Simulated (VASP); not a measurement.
# AlRu (Pm-3m) in VASP: notebook

Runs on AlRu. Level: LDA. Tasks: elastic constants.

Program: VASP 6.6.1. These are calculated values, not measurements. Logs are shortened: lines on timing, memory, paths and dates and some standing lists are left out, and cuts for length are marked.

## Step 1: The cell of the first run

It takes space group Pm-3m (No. 221, cubic). Conventional cell: a = 2.934 Å, b = 2.934 Å, c = 2.934 Å, α = 90.00°, β = 90.00°, γ = 90.00°. Within 3.4 Å of Al (site symmetry m-3m) lie 8 Ru at 2.54 Å and 6 Al at 2.93 Å. Ru (site symmetry m-3m) has 8 Al at 2.54 Å and 6 Ru at 2.93 Å within 3.4 Å.

## Step 2: Elastic constants, LDA

INCAR reads:

```
PREC = Accurate
ENCUT = 600
EDIFF = 1E-8
ISMEAR = -1
SIGMA = 0.05
LREAL = False
LASPH = True
NELM = 60
ALGO = Normal
ISIF = 3
LWAVE = False
LCHARG = False
GGA = CA
IBRION = 6
NFREE = 2
POTIM = 0.015
NSW = 1
```

KPOINTS reads:

```
Automatic mesh
0
Gamma
  16 16 16
```

POSCAR reads:

```
AlRu
1.0
    2.9338455642      0.0000000000      0.0000000000
    0.0000000000      2.9338455642      0.0000000000
    0.0000000000      0.0000000000      2.9338455642
Al Ru
1 1
Direct
    0.0000000000      0.0000000000      0.0000000000
    0.5000000000      0.5000000000      0.5000000000
```

Potentials or basis: VASP PAW LDA potentials, release 64 (Al, Ru_pv).

The run is started by

```sh
cat potpaw_LDA.64/Al/POTCAR potpaw_LDA.64/Ru_pv/POTCAR > POTCAR
mpirun -np 1 vasp_std > vasp.out
```

OUTCAR:

```text
PREC = Accurate
   ENCUT = 600
   EDIFF = 1E-8
   ISMEAR = -1
   LREAL = False
   LASPH = True
   NELM = 60
   ISIF = 3
   GGA = CA
   IBRION = 6
   NFREE = 2
   POTIM = 0.015
   NSW = 1

 ion  position               nearest neighbor table
   1  0.000  0.000  0.000-   2 2.54   2 2.54   2 2.54   2 2.54   2 2.54   2 2.54   2 2.54   2 2.54

   2  0.500  0.500  0.500-   1 2.54   1 2.54   1 2.54   1 2.54   1 2.54   1 2.54   1 2.54   1 2.54

  LATTYP: Found a simple cubic cell.
 ALAT       =     2.9338455642

  Lattice vectors:

 A1 = (   2.9338455642,   0.0000000000,   0.0000000000)
 A2 = (   0.0000000000,   2.9338455642,   0.0000000000)
 A3 = (   0.0000000000,   0.0000000000,   2.9338455642)

Analysis of symmetry for initial positions (statically):
=====================================================================
 Subroutine PRICEL returns:
 Original cell was already a primitive cell.

 Routine SETGRP: Setting up the symmetry group for a
 simple cubic supercell.

 Subroutine GETGRP returns: Found 48 space group operations
 (whereof 48 operations were pure point group operations)
 out of a pool of 48 trial point group operations.

The static configuration has the point symmetry O_h .

Analysis of symmetry for dynamics (positions and initial velocities):
=====================================================================
 Subroutine PRICEL returns:
 Original cell was already a primitive cell.

 Routine SETGRP: Setting up the symmetry group for a
 simple cubic supercell.

 Subroutine GETGRP returns: Found 48 space group operations
 (whereof 48 operations were pure point group operations)
 out of a pool of 48 trial point group operations.

The dynamic configuration has the point symmetry O_h .

 Subroutine INISYM returns: Found 48 space group operations
 (whereof 48 operations are pure point group operations),
 and found     1 'primitive' translations

----------------------------------------------------------------------------------------

                                     Primitive cell

  volume of cell :      25.2529

  direct lattice vectors                    reciprocal lattice vectors
     2.933845564  0.000000000  0.000000000     0.340849570  0.000000000  0.000000000
     0.000000000  2.933845564  0.000000000     0.000000000  0.340849570  0.000000000
     0.000000000  0.000000000  2.933845564     0.000000000  0.000000000  0.340849570

  length of vectors
     2.933845564  2.933845564  2.933845564     0.340849570  0.340849570  0.340849570

  position of ions in fractional coordinates (direct lattice)
     0.000000000  0.000000000  0.000000000
     0.500000000  0.500000000  0.500000000

  ion indices of the primitive-cell ions
   primitive index   ion index
                 1           1
                 2           2

----------------------------------------------------------------------------------------

 KPOINTS: Automatic mesh

Automatic generation of k-mesh.
 Grid dimensions read from file:
 generate k-points for:   16   16   16

 Generating k-lattice:

  Cartesian coordinates                     Fractional coordinates (reciprocal lattice)
     0.021303098  0.000000000  0.000000000     0.062500000  0.000000000  0.000000000
     0.000000000  0.021303098  0.000000000     0.000000000  0.062500000  0.000000000
[... 112 lines left out ...]
  Direction    XX          YY          ZZ          XY          YZ          ZX
  --------------------------------------------------------------------------------------
  -------------------------------------------------------------------------------------
  Total        0.8819752      0.8819752      0.8819752     -0.0000000     -0.0000000      0.0000000
  in kB       55.9571028     55.9571028     55.9571028     -0.0000000     -0.0000000      0.0000000
  external PRESSURE =      55.9571028 kB  Pullay stress =       0.0000000 kB
[... 89 lines left out ...]
  FREE ENERGIE OF THE ION-ELECTRON SYSTEM (eV)
  ---------------------------------------------------
  free  energy   TOTEN  =       -16.1564782137 eV

  energy  without entropy=      -16.1436401719  energy(sigma->0) =      -16.15005919

[... ionic steps 4 to 14 ...]

--------------------------------------- Ionic step       15  -------------------------------------------

 number of electron      17.0000002 magnetization

------------------------ aborting loop because EDIFF is reached ----------------------------------------
[... 67 lines left out ...]
--------------------------------------- Ionic step       17  -------------------------------------------

 number of electron      17.0000000 magnetization

 Free energy of the ion-electron system (eV)
  ---------------------------------------------------
  ext. energy  EPLUGINS =         0.00000000
  ---------------------------------------------------
  free energy    TOTEN  =       -16.17579092 eV

  energy without entropy =      -16.16262638  energy(sigma->0) =      -16.16920865

 E-fermi :  11.3859     XC(G=0): -13.0954

 val. band max:       11.3856230039   @ k =   0.0625   0.3750   0.1250
 cond. band min:      11.3941361598   @ k =   0.4375   0.4375   0.1250
 fundamental gap:      0.0085131560
 Fermi energy:        11.3859313565

 k-point     1 :       0.0000    0.0000    0.0000
  band No.  band energies     occupation
      1     -30.2223      2.00000
      2     -30.2223      2.00000
      3     -30.2223      2.00000
      4       1.3609      2.00000
      5       7.4391      2.00000
      6       7.4393      2.00000
      7      11.5707      0.04846
      8      11.5710      0.04815
      9      11.5710      0.04815
     10      17.6777      0.00000
     11      17.6777      0.00000
     12      17.6779      0.00000
[... 331 lines left out ...]
 k-point    24 :       0.5000    0.1250    0.0000
  band No.  band energies     occupation
      1     -30.4827      2.00000
      2     -30.2372      2.00000
      3     -30.1961      2.00000
      4       5.5693      2.00000
      5       5.6968      2.00000
      6       8.4846      2.00000
      7       9.6155      2.00000
      8       9.6922      2.00000
      9      11.5335      0.09940
     10      13.8253      0.00000
     11      19.0709      0.00000
     12      21.2612      0.00000

 [... further k-points ...]

------------------------ aborting loop because EDIFF is reached ----------------------------------------

  FORCE on cell =-STRESS in cart. coord.  units (eV):
  Direction    XX          YY          ZZ          XY          YZ          ZX
  --------------------------------------------------------------------------------------
  -------------------------------------------------------------------------------------
  Total        0.8827784      0.8861384      0.8861384      0.0000000     -0.0000000     -0.0000000
  in kB       56.0080573     56.2212338     56.2212338      0.0000000     -0.0000000     -0.0000000
  external PRESSURE =      56.1501750 kB  Pullay stress =       0.0000000 kB
[... 17 lines left out ...]
  FREE ENERGIE OF THE ION-ELECTRON SYSTEM (eV)
  ---------------------------------------------------
  free  energy   TOTEN  =       -16.1757909209 eV

  energy  without entropy=      -16.1626263761  energy(sigma->0) =      -16.16920865

 INTERNAL STRAIN TENSORS FROM STRAINED CELLS
 ============================================

 INTERNAL STRAIN TENSOR FOR ION    1 for displacements in x,y,z  (eV/Angst):
          X           Y           Z          XY          YZ          ZX
  --------------------------------------------------------------------------------
  x     0.00000     0.00000     0.00000     0.00000     0.00000    -0.00000
  y     0.00000     0.00000     0.00000     0.00000     0.00000     0.00000
  z     0.00000     0.00000     0.00000     0.00000     0.00000     0.00000

 INTERNAL STRAIN TENSORS FROM DISPLACED ATOMS
 ============================================

 INTERNAL STRAIN TENSOR FOR ION    1 for displacements in x,y,z  (eV/Angst):
          X           Y           Z          XY          YZ          ZX
  --------------------------------------------------------------------------------
  x     0.00000     0.00000     0.00000     0.00000     0.00000     0.00000
  y     0.00000     0.00000     0.00000     0.00000     0.00000     0.00000
  z     0.00000     0.00000     0.00000     0.00000     0.00000     0.00000

 INTERNAL STRAIN TENSOR FOR ION    2 for displacements in x,y,z  (eV/Angst):
          X           Y           Z          XY          YZ          ZX
  --------------------------------------------------------------------------------
  x     0.00000     0.00000     0.00000     0.00000     0.00000     0.00000
  y     0.00000     0.00000     0.00000     0.00000     0.00000     0.00000
  z     0.00000     0.00000     0.00000     0.00000     0.00000     0.00000

 Eigenvectors and eigenvalues of the dynamical matrix
 ----------------------------------------------------

   1 f  =   10.228749 THz    64.269124 2PiTHz  341.194332 cm-1    42.302687 meV
             X         Y         Z           dx          dy          dz
      0.000000  0.000000  0.000000     0.888383   -0.000000   -0.000000
      1.466923  1.466923  1.466923    -0.459103   -0.000000    0.000000
[... 21 lines left out ...]
   6 f/i=    0.000882 THz     0.005542 2PiTHz    0.029424 cm-1     0.003648 meV
             X         Y         Z           dx          dy          dz
      0.000000  0.000000  0.000000     0.113661   -0.355446   -0.267423
      1.466923  1.466923  1.466923     0.219938   -0.687802   -0.517475

--------------------------------------------------------------------------------------------------------

 ELASTIC MODULI CONTR FROM IONIC RELAXATION (kBar)
 Direction    XX          YY          ZZ          XY          YZ          ZX
 --------------------------------------------------------------------------------
 XX           0.0000      0.0000      0.0000      0.0000      0.0000      0.0000
 YY           0.0000      0.0000      0.0000      0.0000      0.0000      0.0000
 ZZ           0.0000      0.0000      0.0000      0.0000      0.0000      0.0000
 XY           0.0000      0.0000      0.0000      0.0000      0.0000      0.0000
 YZ           0.0000      0.0000      0.0000      0.0000      0.0000      0.0000
 ZX           0.0000      0.0000      0.0000      0.0000      0.0000      0.0000
 --------------------------------------------------------------------------------

 TOTAL ELASTIC MODULI (kBar)
 Direction    XX          YY          ZZ          XY          YZ          ZX
 --------------------------------------------------------------------------------
 XX        3820.1960   1858.1713   1858.1713      0.0000     -0.0000      0.0000
 YY        1858.1713   3820.1960   1858.1713     -0.0000     -0.0000      0.0000
 ZZ        1858.1713   1858.1713   3820.1960     -0.0000     -0.0000      0.0000
 XY           0.0000     -0.0000     -0.0000   1491.7546      0.0000      0.0000
 YZ          -0.0000     -0.0000     -0.0000      0.0000   1491.7546      0.0000
 ZX           0.0000      0.0000      0.0000      0.0000      0.0000   1491.7546
 --------------------------------------------------------------------------------
```

Run time: 17 min. Hardware: 1 thread of Intel Xeon Platinum 8488C (Sapphire Rapids), shared host; peak memory 0.81 GiB.

What came out:

```yaml
Elastic_constants_C11_C12_C44: 388, 191, 149 GPa
Voigt_bulk_modulus: 257 GPa
Highest_phonon_frequency_at_Γ_LO-TO_splitting_left_out: 341 cm⁻¹
```

Phonon frequencies in cm⁻¹ (negative: imaginary):
| q point | frequencies |
| --- | --- |
| (0.000, 0.000, 0.000) | 0 0 0 341 341 341 |

Elastic tensor in Voigt notation (GPa, in the Cartesian axes of the cell as first typed):
```
388 191 191   0   0   0
191 388 191   0   0   0
191 191 388   0   0   0
  0   0   0 149   0   0
  0   0   0   0 149   0
  0   0   0   0   0 149
```

Clamped-ion elastic tensor (GPa):
```
388 191 191   0   0   0
191 388 191   0   0   0
191 191 388   0   0   0
  0   0   0 149   0   0
  0   0   0   0 149   0
  0   0   0   0   0 149
```

On the elastic constants: the cell is under a pressure of 5.6 GPa, the mean of the first three numbers on OUTCAR's first "in kB" line. With IBRION = 6, VASP's tables follow a convention in which the nine constants of the upper-left block (C11, C12, …, C33) lack the cell's pressure, while stability, moduli and sound speeds follow from the slopes of stress against strain, which include it. So 5.6 GPa was added to those nine, and the others, such as C44, are unchanged. That makes C11 388 GPa in place of 382, and the Voigt bulk modulus 257 GPa in place of 251. The table in the OUTCAR excerpt is as VASP printed it.

Caveat: the cell is under stress, which shifts elastic constants.

## Step 3: Elastic constants, LDA

This run uses another cell than the first one, of 12.89 Å³/atom, 1.021 times its volume.

INCAR reads:

```
SYSTEM = AlRu
PREC = Accurate
ENCUT = 600
EDIFF = 1E-8
ISMEAR = -1
SIGMA = 0.05
LREAL = .FALSE.
LASPH = .TRUE.
NELM = 100
ALGO = Normal
ISIF = 3
LWAVE = .FALSE.
LCHARG = .TRUE.
GGA = CA
NBANDS = 16
IBRION = 6
NFREE = 2
POTIM = 0.015
NSW = 1
```

KPOINTS reads:

```
Automatic mesh
0
G
  16 16 16
  0 0 0
```

POSCAR reads:

```
AlRu
1.0
    2.9539624450      0.0000000000      0.0000000000
    0.0000000000      2.9539624450      0.0000000000
    0.0000000000      0.0000000000      2.9539624450
Al Ru
1 1
Direct
    0.0000000000      0.0000000000      0.0000000000
    0.5000000000      0.5000000000      0.5000000000
```

Potentials or basis: VASP PAW LDA potentials, release 64 (Al, Ru_pv).

The run is started by

```sh
cat potpaw_LDA.64/Al/POTCAR potpaw_LDA.64/Ru_pv/POTCAR > POTCAR
mpirun -np 1 vasp_std > vasp.out
```

OUTCAR:

```text
SYSTEM = AlRu
   PREC = Accurate
   ENCUT = 600
   EDIFF = 1E-8
   ISMEAR = -1
   LREAL = .FALSE.
   LASPH = .TRUE.
   NELM = 100
   ISIF = 3
   GGA = CA
   IBRION = 6
   NFREE = 2
   POTIM = 0.015
   NSW = 1

 ion  position               nearest neighbor table
   1  0.000  0.000  0.000-   2 2.56   2 2.56   2 2.56   2 2.56   2 2.56   2 2.56   2 2.56   2 2.56

   2  0.500  0.500  0.500-   1 2.56   1 2.56   1 2.56   1 2.56   1 2.56   1 2.56   1 2.56   1 2.56

  LATTYP: Found a simple cubic cell.
 ALAT       =     2.9539624450

  Lattice vectors:

 A1 = (   2.9539624450,   0.0000000000,   0.0000000000)
 A2 = (   0.0000000000,   2.9539624450,   0.0000000000)
 A3 = (   0.0000000000,   0.0000000000,   2.9539624450)

Analysis of symmetry for initial positions (statically):
=====================================================================
 Subroutine PRICEL returns:
 Original cell was already a primitive cell.

 Routine SETGRP: Setting up the symmetry group for a
 simple cubic supercell.

 Subroutine GETGRP returns: Found 48 space group operations
 (whereof 48 operations were pure point group operations)
 out of a pool of 48 trial point group operations.

The static configuration has the point symmetry O_h .

Analysis of symmetry for dynamics (positions and initial velocities):
=====================================================================
 Subroutine PRICEL returns:
 Original cell was already a primitive cell.

[... 821 lines left out ...]
  external PRESSURE =       5.8430906 kB  Pullay stress =       0.0000000 kB
[... 17 lines left out ...]
  FREE ENERGIE OF THE ION-ELECTRON SYSTEM (eV)
  ---------------------------------------------------
  free  energy   TOTEN  =       -16.1860656271 eV

  energy  without entropy=      -16.1725806248  energy(sigma->0) =      -16.17932313

 INTERNAL STRAIN TENSORS FROM STRAINED CELLS
 ============================================

 INTERNAL STRAIN TENSOR FOR ION    1 for displacements in x,y,z  (eV/Angst):
          X           Y           Z          XY          YZ          ZX
  --------------------------------------------------------------------------------
  x     0.00000     0.00000     0.00000     0.00000     0.00000     0.00000
  y     0.00000     0.00000     0.00000    -0.00000     0.00000     0.00000
  z     0.00000     0.00000     0.00000     0.00000     0.00000     0.00000

 INTERNAL STRAIN TENSORS FROM DISPLACED ATOMS
 ============================================

 INTERNAL STRAIN TENSOR FOR ION    1 for displacements in x,y,z  (eV/Angst):
          X           Y           Z          XY          YZ          ZX
  --------------------------------------------------------------------------------
  x     0.00000     0.00000     0.00000     0.00000     0.00000     0.00000
  y     0.00000     0.00000     0.00000     0.00000     0.00000     0.00000
  z     0.00000     0.00000     0.00000     0.00000     0.00000     0.00000

 INTERNAL STRAIN TENSOR FOR ION    2 for displacements in x,y,z  (eV/Angst):
          X           Y           Z          XY          YZ          ZX
  --------------------------------------------------------------------------------
  x     0.00000     0.00000     0.00000     0.00000     0.00000     0.00000
  y     0.00000     0.00000     0.00000     0.00000     0.00000     0.00000
  z     0.00000     0.00000     0.00000     0.00000     0.00000     0.00000

 Eigenvectors and eigenvalues of the dynamical matrix
 ----------------------------------------------------

   1 f  =    9.828788 THz    61.756097 2PiTHz  327.853083 cm-1    40.648583 meV
             X         Y         Z           dx          dy          dz
      0.000000  0.000000  0.000000     0.888445   -0.000000    0.000000
      1.476981  1.476981  1.476981    -0.458983   -0.000000    0.000000
[... 21 lines left out ...]
   6 f/i=    0.000476 THz     0.002989 2PiTHz    0.015869 cm-1     0.001967 meV
             X         Y         Z           dx          dy          dz
      0.000000  0.000000  0.000000     0.001889    0.085269    0.450989
      1.476981  1.476981  1.476981     0.003657    0.165053    0.872971

--------------------------------------------------------------------------------------------------------

 ELASTIC MODULI CONTR FROM IONIC RELAXATION (kBar)
 Direction    XX          YY          ZZ          XY          YZ          ZX
 --------------------------------------------------------------------------------
 XX           0.0000      0.0000      0.0000      0.0000      0.0000      0.0000
 YY           0.0000      0.0000      0.0000      0.0000      0.0000      0.0000
 ZZ           0.0000      0.0000      0.0000      0.0000      0.0000      0.0000
 XY           0.0000      0.0000      0.0000      0.0000      0.0000      0.0000
 YZ           0.0000      0.0000      0.0000      0.0000      0.0000      0.0000
 ZX           0.0000      0.0000      0.0000      0.0000      0.0000      0.0000
 --------------------------------------------------------------------------------

 TOTAL ELASTIC MODULI (kBar)
 Direction    XX          YY          ZZ          XY          YZ          ZX
 --------------------------------------------------------------------------------
 XX        3578.3419   1726.8898   1726.8898     -0.0000     -0.0000      0.0000
 YY        1726.8898   3578.3419   1726.8898      0.0000     -0.0000      0.0000
 ZZ        1726.8898   1726.8898   3578.3419     -0.0000     -0.0000      0.0000
 XY          -0.0000      0.0000     -0.0000   1395.6008      0.0000      0.0000
 YZ          -0.0000     -0.0000     -0.0000      0.0000   1395.6008      0.0000
 ZX           0.0000      0.0000      0.0000      0.0000      0.0000   1395.6008
 --------------------------------------------------------------------------------
```

stdout:

```text
POSCAR found type information on POSCAR AlRu
 POSCAR found :  2 types and       2 ions
 scaLAPACK will be used
 LDA part: xc-table for (Slater(with rela. corr.)+CA(PZ))
 , standard interpolation
 POSCAR, INCAR and KPOINTS ok, starting setup
 FFT: planning ... GRIDC
 FFT: planning ... GRID_SOFT
 FFT: planning ... GRID
 WAVECAR not read
 entering main loop
 Found     2 degrees of freedom:
 Adding 6 more for cell shape distortion
 Finite differences POTIM= 0.01500 DOF=   8
 bond charge predicted
 Finite differences progress:
 bond charge predicted
 Finite differences progress:
 bond charge predicted
 Finite differences progress:
 bond charge predicted
 Finite differences progress:
 bond charge predicted
 Finite differences progress:
 bond charge predicted
 Finite differences progress:
 bond charge predicted
 Finite differences progress:
 bond charge predicted
 Finite differences progress:
 bond charge predicted
 Finite differences progress:
 bond charge predicted
 Finite differences progress:
 bond charge predicted
 Finite differences progress:
 bond charge predicted
 Finite differences progress:
 bond charge predicted
 Finite differences progress:
 bond charge predicted
 Finite differences progress:
 bond charge predicted
 Finite differences progress:
 bond charge predicted
 Finite differences progress:
```

It took 20 min on 1 thread of AMD EPYC 9R45 (Zen 5), shared host; peak memory 0.91 GiB.

What came out:

* Elastic constants C11, C12, C44: 358, 173, 140 GPa
* Voigt bulk modulus: 235 GPa
* Highest phonon frequency at Γ, LO-TO splitting left out: 328 cm⁻¹

Phonon frequencies in cm⁻¹ (negative: imaginary):
```
              q point        frequencies
(0.000, 0.000, 0.000)  0 0 0 328 328 328
```

Elastic tensor in Voigt notation (GPa, in the Cartesian axes of the cell as first typed):
```
358 173 173   0   0   0
173 358 173   0   0   0
173 173 358   0   0   0
  0   0   0 140   0   0
  0   0   0   0 140   0
  0   0   0   0   0 140
```

Clamped-ion elastic tensor (GPa):
```
358 173 173   0   0   0
173 358 173   0   0   0
173 173 358   0   0   0
  0   0   0 140   0   0
  0   0   0   0 140   0
  0   0   0   0   0 140
```

On the elastic constants: here the cell is under a pressure of 0.57 GPa, so 0.57 GPa was added to the nine constants of the upper-left block (C11, C12, …, C33). The table in the OUTCAR excerpt is as VASP printed it.
